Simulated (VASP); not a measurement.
# Al8Co7 (a cell with a defect) in VASP: notebook

Al8Co7 (a cell with a defect) is run at these levels: r2SCAN, PBE; tasks: single point, relaxation of the atoms.

Everything below comes from runs of VASP 6.6.1. Logs are shortened: lines on timing, memory, paths and dates and some standing lists are left out, and cuts for length are marked.

### Step 1. The cell of the first run

The cell holds a defect, 15 atoms: a = 5.703 Å, b = 5.703 Å, c = 5.703 Å, α = 90.00°, β = 90.00°, γ = 90.00°.

### Step 2. Single point, r2SCAN

Input file POSCAR:

```
Al8Co7
1.0
    5.7030923100      0.0000000000      0.0000000000
    0.0000000000      5.7030923100      0.0000000000
    0.0000000000      0.0000000000      5.7030923100
Al Co
8 7
Direct
    0.0013377500      0.0011868000      0.0000852600
    0.0013956600      0.0012203500      0.5050755200
    0.0014058500      0.4962271300      0.0000441300
    0.0013651800      0.4962737800      0.5050159400
    0.4963661000      0.0012621700      0.0000244100
    0.4964579300      0.0011639500      0.5050039400
    0.4964320300      0.4962719700      0.0000901700
    0.4963905700      0.4962250800      0.5050453000
    0.2488817000      0.2487384200      0.2525494200
    0.2488781700      0.7487558900      0.2525095300
    0.2489178700      0.7487565800      0.7525403000
    0.7488915600      0.2487304900      0.2525210900
    0.7489008500      0.2487163300      0.7525459600
    0.7488823200      0.7487297300      0.2525285700
    0.7489171900      0.7487027300      0.7525756500
```

Input file INCAR.step1:

```
SYSTEM = Al8Co7
PREC = Accurate
ENCUT = 580
ISMEAR = 1
SIGMA = 0.1
LREAL = .False.
LASPH = .True.
NELM = 120
NBANDS = 56
GGA = PE
ALGO = Normal
EDIFF = 1E-5
LWAVE = .True.
LCHARG = .False.
GGA_COMPAT = .False.
```

Input file INCAR.step2:

```
SYSTEM = Al8Co7
PREC = Accurate
ENCUT = 580
EDIFF = 1E-6
ISMEAR = 1
SIGMA = 0.1
LREAL = .False.
LASPH = .True.
NELM = 120
ALGO = Normal
ISIF = 2
LWAVE = .False.
LCHARG = .False.
METAGGA = R2SCAN
LMIXTAU = .True.
NBANDS = 56
ISTART = 1
GGA_COMPAT = .False.
```

Input file KPOINTS:

```
Automatic mesh
0
Gamma
  3 3 3
  0 0 0
```

Potentials or basis: VASP PAW PBE potentials, release 64 (Al, Co).

On the command line:

```sh
> cat potpaw_PBE.64/Al/POTCAR potpaw_PBE.64/Co/POTCAR > POTCAR
> cp INCAR.step1 INCAR
> mpirun -np 1 vasp_std > vasp.out
> cp INCAR.step2 INCAR
> mpirun -np 1 vasp_std > vasp.out
```

OUTCAR:

```text
SYSTEM = Al8Co7
   PREC = Accurate
   ENCUT = 580
   EDIFF = 1E-6
   ISMEAR = 1
   LREAL = .False.
   LASPH = .True.
   NELM = 120
   ISIF = 2
   METAGGA = R2SCAN
   ISTART = 1

 ion  position               nearest neighbor table
   1  0.001  0.001  0.000-  13 2.46  11 2.46   9 2.46  10 2.48  15 2.48  12 2.48  14 2.49   2 2.82
                             5 2.82   3 2.82   3 2.88   5 2.88   2 2.88
   2  0.001  0.001  0.505-  11 2.46  13 2.46   9 2.46  15 2.48  10 2.48  12 2.48  14 2.49   1 2.82
                             4 2.82   6 2.82   6 2.88   4 2.88   1 2.88
   3  0.001  0.496  0.000-   9 2.46  13 2.46  11 2.46  15 2.48  10 2.48  12 2.48  14 2.49   7 2.82
                             4 2.82   1 2.82   1 2.88   4 2.88   7 2.88
   4  0.001  0.496  0.505-   9 2.46  13 2.46  11 2.46  15 2.48  10 2.48  12 2.48  14 2.49   8 2.82
                             3 2.82   2 2.82   2 2.88   3 2.88   8 2.88
   5  0.496  0.001  0.000-  11 2.46  13 2.46   9 2.46  10 2.48  12 2.48  15 2.48  14 2.49   7 2.82
                             6 2.82   1 2.82   1 2.88   6 2.88   7 2.88
   6  0.496  0.001  0.505-  11 2.46  13 2.46   9 2.46  10 2.48  12 2.48  15 2.48  14 2.49   5 2.82
                             8 2.82   2 2.82   2 2.88   8 2.88   5 2.88
   7  0.496  0.496  0.000-   9 2.46  11 2.46  13 2.46  15 2.48  12 2.48  10 2.48  14 2.49   5 2.82
                             3 2.82   8 2.82   8 2.88   3 2.88   5 2.88
   8  0.496  0.496  0.505-   9 2.46  11 2.46  13 2.46  12 2.48  15 2.48  10 2.48  14 2.49   4 2.82
                             7 2.82   6 2.82   6 2.88   7 2.88   4 2.88
   9  0.249  0.249  0.253-   3 2.46   5 2.46   8 2.46   4 2.46   2 2.46   7 2.46   1 2.46   6 2.46
                            10 2.85  12 2.85  12 2.85  10 2.85
  10  0.249  0.749  0.253-   1 2.48   7 2.48   3 2.48   5 2.48   6 2.48   4 2.48   2 2.48   8 2.48
                            11 2.85   9 2.85  14 2.85  14 2.85   9 2.85  11 2.85
  11  0.249  0.749  0.753-   5 2.46   2 2.46   6 2.46   8 2.46   3 2.46   7 2.46   1 2.46   4 2.46
                            10 2.85  15 2.85  15 2.85  10 2.85
  12  0.749  0.249  0.253-   1 2.48   7 2.48   6 2.48   3 2.48   5 2.48   4 2.48   8 2.48   2 2.48
                            13 2.85   9 2.85  14 2.85  14 2.85   9 2.85  13 2.85
  13  0.749  0.249  0.753-   2 2.46   5 2.46   1 2.46   3 2.46   8 2.46   6 2.46   4 2.46   7 2.46
                            12 2.85  15 2.85  15 2.85  12 2.85
  14  0.749  0.749  0.253-   6 2.49   7 2.49   1 2.49   4 2.49   3 2.49   8 2.49   2 2.49   5 2.49
                            15 2.85  10 2.85  12 2.85  12 2.85  10 2.85  15 2.85
  15  0.749  0.749  0.753-   1 2.48   7 2.48   3 2.48   4 2.48   6 2.48   2 2.48   8 2.48   5 2.48
                            14 2.85  13 2.85  11 2.85  11 2.85  13 2.85  14 2.85

  LATTYP: Found a simple cubic cell.
 ALAT       =     5.7030923100

  Lattice vectors:

 A1 = (   5.7030923100,   0.0000000000,   0.0000000000)
 A2 = (   0.0000000000,   5.7030923100,   0.0000000000)
 A3 = (   0.0000000000,   0.0000000000,   5.7030923100)

Analysis of symmetry for initial positions (statically):
=====================================================================
 Subroutine PRICEL returns:
 Original cell was already a primitive cell.

 Routine SETGRP: Setting up the symmetry group for a
 simple cubic supercell.

 Subroutine GETGRP returns: Found  1 space group operations
 (whereof  1 operations were pure point group operations)
 out of a pool of 48 trial point group operations.

The static configuration has the point symmetry C_1 .

Analysis of symmetry for dynamics (positions and initial velocities):
=====================================================================
 Subroutine PRICEL returns:
 Original cell was already a primitive cell.

 Routine SETGRP: Setting up the symmetry group for a
 simple cubic supercell.

 Subroutine GETGRP returns: Found  1 space group operations
 (whereof  1 operations were pure point group operations)
 out of a pool of 48 trial point group operations.

The dynamic configuration has the point symmetry C_1 .

 Subroutine INISYM returns: Found  1 space group operations
 (whereof  1 operations are pure point group operations),
 and found     1 'primitive' translations

----------------------------------------------------------------------------------------

                                     Primitive cell

  volume of cell :     185.4946

  direct lattice vectors                    reciprocal lattice vectors
     5.703092310  0.000000000  0.000000000     0.175343471  0.000000000  0.000000000
     0.000000000  5.703092310  0.000000000     0.000000000  0.175343471  0.000000000
     0.000000000  0.000000000  5.703092310     0.000000000  0.000000000  0.175343471

  length of vectors
     5.703092310  5.703092310  5.703092310     0.175343471  0.175343471  0.175343471

  position of ions in fractional coordinates (direct lattice)
     0.001337750  0.001186800  0.000085260
     0.001395660  0.001220350  0.505075520
     0.001405850  0.496227130  0.000044130
     0.001365180  0.496273780  0.505015940
     0.496366100  0.001262170  0.000024410
     0.496457930  0.001163950  0.505003940
     0.496432030  0.496271970  0.000090170
     0.496390570  0.496225080  0.505045300
     0.248881700  0.248738420  0.252549420
     0.248878170  0.748755890  0.252509530
     0.248917870  0.748756580  0.752540300
[... 33 lines left out ...]
  Cartesian coordinates                     Fractional coordinates (reciprocal lattice)
     0.058447824  0.000000000  0.000000000     0.333333333  0.000000000  0.000000000
     0.000000000  0.058447824  0.000000000     0.000000000  0.333333333  0.000000000
     0.000000000  0.000000000  0.058447824     0.000000000  0.000000000  0.333333333

  Length of vectors
     0.058447824  0.058447824  0.058447824

  Shift w.r.t. Gamma in fractional coordinates (k-lattice)
     0.000000000  0.000000000  0.000000000

 Subroutine IBZKPT returns following result:
 ===========================================

 Found     14 irreducible k-points:

 Following reciprocal coordinates:
            Coordinates               Weight
  0.000000  0.000000  0.000000      1.000000
  0.333333  0.000000  0.000000      2.000000
  0.000000  0.333333  0.000000      2.000000
  0.000000  0.000000  0.333333      2.000000
  0.333333  0.333333  0.000000      2.000000
  0.000000  0.333333  0.333333      2.000000
  0.333333  0.000000  0.333333      2.000000
 -0.333333  0.333333  0.000000      2.000000
 -0.333333  0.000000  0.333333      2.000000
  0.000000 -0.333333  0.333333      2.000000
  0.333333  0.333333  0.333333      2.000000
 -0.333333  0.333333  0.333333      2.000000
 -0.333333 -0.333333  0.333333      2.000000
  0.333333 -0.333333  0.333333      2.000000
   k-points           NKPTS =     14   k-points in BZ     NKDIM =     14   number of bands    NBANDS=     56
   number of dos      NEDOS =    301   number of ions     NIONS =     15
   total plane-waves  NPLWV = 110592
   dimension x,y,z NGX =    48 NGY =   48 NGZ =   48
   dimension x,y,z NGXF=    96 NGYF=   96 NGZF=   96
   ions per type =               8   7
   NGX,Y,Z   is equivalent  to a cutoff of  13.99, 13.99, 13.99 a.u.
   NGXF,Y,Z  is equivalent  to a cutoff of  27.98, 27.98, 27.98 a.u.
 SYSTEM =  Al8Co7
   PREC   = accura    normal or accurate (medium, high low for compatibility)
   ISTART =      1    job   : 0-new  1-cont  2-samecut
   ICHARG =      0    charge: 1-file 2-atom 10-const
   ISPIN  =      1    spin polarized calculation?
   LNONCOLLINEAR =      F non collinear calculations
   LSORBIT =      F    spin-orbit coupling
   LASPH  =      T    aspherical Exc in radial PAW
   ENCUT  =  580.0 eV  42.63 Ry    6.53 a.u.  11.20 11.20 11.20*2*pi/ulx,y,z
   NELM   =    120;   NELMIN=  2; NELMDL=  0     # of ELM steps
   EDIFF  = 0.1E-05   stopping-criterion for ELM
   LREAL  =      F    real-space projection
   EDIFFG = 0.1E-04   stopping-criterion for IOM
   NSW    =      0    number of steps for IOM
   IBRION =     -1    ionic relax: 0-MD 1-quasi-New 2-CG
   NFREE  =      0    steps in history (QN), initial steepest desc. (CG)
   ISIF   =      2    stress and relaxation
   ISYM   =      2    0-nonsym 1-usesym 2-fastsym
   POTIM  = 0.5000    time-step for ionic-motion
   TEBEG  =    0.0;   TEEND  =   0.0 temperature during run
   PSTRESS=    0.0 pullay stress
   NELECT =      87.0000    total number of electrons
   NUPDOWN=      -1.0000    fix difference up-down
   EMIN   =  10.00;   EMAX   =-10.00  energy-range for DOS
   EFERMI =   0.00;   METHOD = LEGACY
   ISMEAR =     1;   SIGMA  =   0.10  broadening in eV -4-tet -1-fermi 0-gaus
   EFERMI_NEDOS =   21; number of points for ismear=-14 and -15
   IALGO  =     38    algorithm
   IMIX   =      4    mixing-type and parameters
     AMIX     =   0.40;   BMIX     =  1.00
     AMIX_MAG =   1.60;   BMIX_MAG =  1.00
  volume/ion in A,a.u.               =      12.37        83.45
  Fermi-wavevector in a.u.,A,eV,Ry     =   1.271952  2.403641 22.012360  1.617863
  Thomas-Fermi vector in A             =   2.404857
   LORBIT       =      0    0 simple, 1 ext, 2 COOP (PROOUT), +10 PAW based schemes
   METAGGA = R2SCAN    functional components
   LHFCALC =     F    Hartree Fock is set to
   AEXX    =    0.0000 exact exchange contribution
   IVDW    =     0    specifies the selected vdW correction
   LEPSILON=     F    determine dielectric tensor
   LRPA    =     F    only Hartree local field effects (RPA)
 non-spin polarized calculation
 Methfessel and Paxton  Order N= 1 SIGMA  =   0.10
  energy-cutoff  :      580.00
  volume of cell :      185.49
 maximum number of plane-waves:      5888
 NGX is ok and might be reduce to    48

 number of electron      86.9999987 magnetization

 Free energy of the ion-electron system (eV)
  ---------------------------------------------------
  ext. energy  EPLUGINS =         0.00000000
  ---------------------------------------------------
  free energy    TOTEN  =      -153.91341945 eV

  energy without entropy =     -153.93453318  energy(sigma->0) =     -153.92045736

 E-fermi :   9.8352     XC(G=0): -12.7703

 val. band max:        9.7286840654   @ k =   0.0000   0.3333   0.0000
 cond. band min:       9.8628023859   @ k =   0.0000   0.0000   0.0000
 fundamental gap:      0.1341183205
 Fermi energy:         9.8352309021

 k-point     1 :       0.0000    0.0000    0.0000
  band No.  band energies     occupation
      1      -1.7177      2.00000
      2       2.7810      2.00000
      3       2.7810      2.00000
      4       2.7810      2.00000
      5       2.8192      2.00000
      6       2.8192      2.00000
[... 801 lines left out ...]
     54      13.3670      0.00000
     55      13.6569      0.00000
 [bands above 55 left out]

------------------------ aborting loop because EDIFF is reached ----------------------------------------

  FORCE on cell =-STRESS in cart. coord.  units (eV):
  Direction    XX          YY          ZZ          XY          YZ          ZX
  --------------------------------------------------------------------------------------
  -------------------------------------------------------------------------------------
  Total       -7.7921108     -7.7909258     -7.7917640      0.0002941      0.0008257     -0.0010082
  in kB      -67.3030119    -67.2927768    -67.3000159      0.0025407      0.0071321     -0.0087078
  external PRESSURE =     -67.2986015 kB  Pullay stress =       0.0000000 kB

 VOLUME and BASIS-vectors are now :
 -----------------------------------------------------------------------------
  energy-cutoff  :      580.00
  volume of cell :      185.49
      direct lattice vectors                 reciprocal lattice vectors
     5.703092310  0.000000000  0.000000000     0.175343471  0.000000000  0.000000000
     0.000000000  5.703092310  0.000000000     0.000000000  0.175343471  0.000000000
     0.000000000  0.000000000  5.703092310     0.000000000  0.000000000  0.175343471

 POSITION                                       TOTAL-FORCE (eV/Angst)
 -----------------------------------------------------------------------------------
      0.00763      0.00677      0.00049        -0.059125     -0.059265      0.059939
      0.00796      0.00696      2.88049        -0.060765     -0.060148     -0.062293
      0.00802      2.83003      0.00025        -0.060744      0.060381      0.060466
      0.00779      2.83030      2.88015        -0.060353      0.059886     -0.060417
      2.83082      0.00720      0.00014         0.061487     -0.061596      0.061057
      2.83135      0.00664      2.88008         0.059323     -0.058749     -0.060421
      2.83120      2.83028      0.00051         0.059604      0.059873      0.059216
      2.83096      2.83002      2.88032         0.061179      0.061127     -0.060826
      1.41940      1.41858      1.44031         0.000407     -0.000452      0.000261
      1.41938      4.27022      1.44009         0.001021     -0.001104      0.002171
      1.41960      4.27023      4.29181        -0.001026     -0.001756      0.000252
      4.27100      1.41853      1.44015         0.000081     -0.000180      0.001845
      4.27105      1.41845      4.29184        -0.000368      0.000967     -0.000235
      4.27095      4.27007      1.44019         0.000730     -0.000029      0.000874
      4.27114      4.26992      4.29201        -0.001450      0.001045     -0.001891
 -----------------------------------------------------------------------------------
    total drift:                                0.000311      0.000321      0.000169

  FREE ENERGIE OF THE ION-ELECTRON SYSTEM (eV)
  ---------------------------------------------------
  free  energy   TOTEN  =      -153.9134194508 eV

  energy  without entropy=     -153.9345331828  energy(sigma->0) =     -153.92045736
```

It took 21 min on 1 thread of Oxide Virtual Turin-like, shared host; peak memory 0.39 GiB.

Results:

| Item | Value |
| --- | --- |
| Free energy | -153.9134 eV |
| Pressure | -6.7 GPa |
| Largest force | 0.106 eV/Å |
| Band gap on the k mesh | zero (an odd number of electrons rules out a gap without spin polarisation) |

Forces on the atoms (eV/Å):
```
Al  -0.059 -0.059  0.060
Al  -0.061 -0.060 -0.062
Al  -0.061  0.060  0.060
Al  -0.060  0.060 -0.060
Al   0.061 -0.062  0.061
Al   0.059 -0.059 -0.060
Al   0.060  0.060  0.059
Al   0.061  0.061 -0.061
Co   0.000  0.000  0.000
Co   0.001 -0.001  0.002
Co  -0.001 -0.002  0.000
Co   0.000  0.000  0.002
Co   0.000  0.001  0.000
Co   0.001  0.000  0.001
Co  -0.001  0.001 -0.002
```

Levels at points of the mesh, in eV from the Fermi level:
| k point | band 40 | band 41 | band 42 | band 43 | band 44 | band 45 | band 46 | band 47 |
| --- | --- | --- | --- | --- | --- | --- | --- | --- |
| (0.00, 0.00, 0.00) | -1.08 | -1.08 | -1.08 | -0.26 | -0.23 | -0.23 | 0.03 | 0.03 |

Caveat: the k points lie up to 0.37 Å⁻¹ apart, too coarse for converged energies and pressures of a metal; the PAW data sets were made with another functional, which shifts forces and pressure a little; the run has no spin polarisation.

### Step 3. Relaxation of the atoms, PBE

Input file INCAR:

```
ALGO     = Normal         # electronic algorithm
EDIFF    = 1E-7           # SCF threshold, eV
EDIFFG   = -0.02          # ionic threshold
ENCUT    = 520            # plane-wave cutoff, eV
GGA      = PE             # functional
GGA_COMPAT= False        
IBRION   = 2              # ionic algorithm
ISIF     = 2              # what is computed and relaxed
ISMEAR   = 1              # smearing method
LASPH    = True           # aspherical terms in the spheres
LCHARG   = False          # write CHGCAR
LREAL    = False          # projectors in reciprocal space
LWAVE    = False          # write WAVECAR
NELM     = 120            # most SCF steps
NELMIN   = 4            
NSW      = 90             # ionic steps
PREC     = Accurate       # precision mode
SIGMA    = 0.1            # smearing width, eV
```

Input file KPOINTS:

```
k-points
0
Gamma
  3 3 3
```

Input file POSCAR:

```
Al8Co7
1.0
    5.7030923100      0.0000000000      0.0000000000
    0.0000000000      5.7030923100      0.0000000000
    0.0000000000      0.0000000000      5.7030923100
Al Co
8 7
Direct
    0.0000000000      0.0000000000      0.0000000000
    0.0000000000      0.0000000000      0.5000000000
    0.0000000000      0.5000000000      0.0000000000
    0.0000000000      0.5000000000      0.5000000000
    0.5000000000      0.0000000000      0.0000000000
    0.5000000000      0.0000000000      0.5000000000
    0.5000000000      0.5000000000      0.0000000000
    0.5000000000      0.5000000000      0.5000000000
    0.2500000000      0.2500000000      0.7500000000
    0.2500000000      0.7500000000      0.2500000000
    0.2500000000      0.7500000000      0.7500000000
    0.7500000000      0.2500000000      0.2500000000
    0.7500000000      0.2500000000      0.7500000000
    0.7500000000      0.7500000000      0.2500000000
    0.7500000000      0.7500000000      0.7500000000
```

Potentials or basis: VASP PAW PBE potentials, release 64 (Al, Co).

On the command line:

```sh
> cat potpaw_PBE.64/Al/POTCAR potpaw_PBE.64/Co/POTCAR > POTCAR
> mpirun -np 1 vasp_std > vasp.out
```

It took 4.9 min on 1 thread of Oxide Virtual Turin-like, shared host; peak memory 0.23 GiB.

Results (log left out):

- Free energy: -87.5827 eV
- Energy gained by relaxing: 2.0 meV/atom
- Ionic steps: 3
- Pressure after relaxing: -1.6 GPa
- Largest force after relaxing: 0.004 eV/Å
- Band gap on the k mesh: zero (an odd number of electrons rules out a gap without spin polarisation)

Forces on the atoms (eV/Å):
```
Al  -0.002 -0.002 -0.002
Al  -0.002 -0.002  0.002
Al  -0.002  0.002 -0.002
Al  -0.002  0.002  0.002
Al   0.002 -0.002 -0.002
Al   0.002 -0.002  0.002
Al   0.002  0.002 -0.002
Al   0.002  0.002  0.002
Co   0.000  0.000  0.000
Co   0.000  0.000  0.000
Co   0.000  0.000  0.000
Co   0.000  0.000  0.000
Co   0.000  0.000  0.000
Co   0.000  0.000  0.000
Co   0.000  0.000  0.000
```

Step by step:
| step | energy change (eV) | largest force (eV/Å) | pressure (GPa) |
| --- | --- | --- | --- |
| 1 | 0.0000 | 0.3088 | -1.17 |
| 2 | -0.0257 | 0.1219 | -1.42 |
| 3 | -0.0303 | 0.0041 | -1.56 |

Final structure:
```cif
data_structure
_symmetry_space_group_name_H-M 'P 1'
_symmetry_Int_Tables_number 1
_cell_length_a 5.7031
_cell_length_b 5.7031
_cell_length_c 5.7031
_cell_angle_alpha 90.000
_cell_angle_beta 90.000
_cell_angle_gamma 90.000
_cell_volume 185.49
loop_
_atom_site_label
_atom_site_type_symbol
_atom_site_fract_x
_atom_site_fract_y
_atom_site_fract_z
_atom_site_occupancy
Al1 Al 0.00249 0.00249 0.00249 1
Al2 Al 0.00249 0.00249 0.49751 1
Al3 Al 0.00249 0.49751 0.00249 1
Al4 Al 0.00249 0.49751 0.49751 1
Al5 Al 0.49751 0.00249 0.00249 1
Al6 Al 0.49751 0.00249 0.49751 1
Al7 Al 0.49751 0.49751 0.00249 1
Al8 Al 0.49751 0.49751 0.49751 1
Co1 Co 0.25000 0.25000 0.75000 1
Co2 Co 0.25000 0.75000 0.25000 1
Co3 Co 0.25000 0.75000 0.75000 1
Co4 Co 0.75000 0.25000 0.25000 1
Co5 Co 0.75000 0.25000 0.75000 1
Co6 Co 0.75000 0.75000 0.25000 1
Co7 Co 0.75000 0.75000 0.75000 1
```

Levels at points of the mesh, in eV from the Fermi level:
```csv
k point,band 41,band 42,band 43,band 44,band 45,band 46,band 47,band 48
"(0.00, 0.00, 0.00)",-0.79,-0.79,-0.26,-0.24,-0.24,0.03,0.03,0.28
```

Caveat: the k points lie up to 0.37 Å⁻¹ apart, too coarse for converged energies and pressures of a metal; the run has no spin polarisation. Spin polarisation is off, so any magnetic state and its effect on volume and gap are missing.

The gap in the log of VASP goes by the Fermi energy; the results here count the filled bands.